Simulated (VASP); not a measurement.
Here is a VASP 6.6.1 calculation.

File POSCAR:

```
Ni
1.0
    0.0000000000      1.7597000000      1.7597000000
    1.7597000000      0.0000000000      1.7597000000
    1.7597000000      1.7597000000      0.0000000000
Ni
1
Direct
    0.0000000000      0.0000000000      0.0000000000
```

INCAR.step1

```
  PREC = Accurate
  ENCUT = 660
  ISMEAR = -1
  SIGMA = 0.1
  LREAL = F
  LASPH = T
  NELM = 200
  ISPIN = 2
  MAGMOM = 2
  LMAXMIX = 4
  NBANDS = 15
  GGA = PE
  ALGO = Normal
  EDIFF = 1E-5
  LWAVE = T
  LCHARG = F
  GGA_COMPAT = F
```

Contents of INCAR.step2:

```
  PREC = Accurate
  ENCUT = 660
  EDIFF = 1E-6
  ISMEAR = -1
  SIGMA = 0.1
  LREAL = F
  LASPH = T
  NELM = 200
  ALGO = Normal
  ISIF = 2
  LWAVE = F
  LCHARG = T
  ISPIN = 2
  MAGMOM = 2
  LORBIT = 11
  LMAXMIX = 4
  METAGGA = R2SCAN
  LMIXTAU = T
  LELF = T
  LVHAR = T
  NBANDS = 15
  ISTART = 1
  GGA_COMPAT = F
```

The input KPOINTS:

```
regular mesh
0
Gamma
  7 7 7
```

Potentials or basis: VASP PAW PBE potentials, release 64 (Ni).

Launch:

```sh
$ cat potpaw_PBE.64/Ni/POTCAR > POTCAR
$ cp INCAR.step1 INCAR
$ mpirun -np 1 vasp_std > vasp.out
$ cp INCAR.step2 INCAR
$ mpirun -np 1 vasp_std > vasp.out
```

Q: What does it give for the net moment?

A: 0.83 μB per cell.

Q: Estimate the site moments.

A: Ni +0.85 μB.

Caveat: the k points lie up to 0.44 Å⁻¹ apart.

Cost: the r2SCAN single point behind this needed 33 s of wall time on one MPI rank of Intel Xeon 8481C. The host was shared with other jobs, which can slow a run.
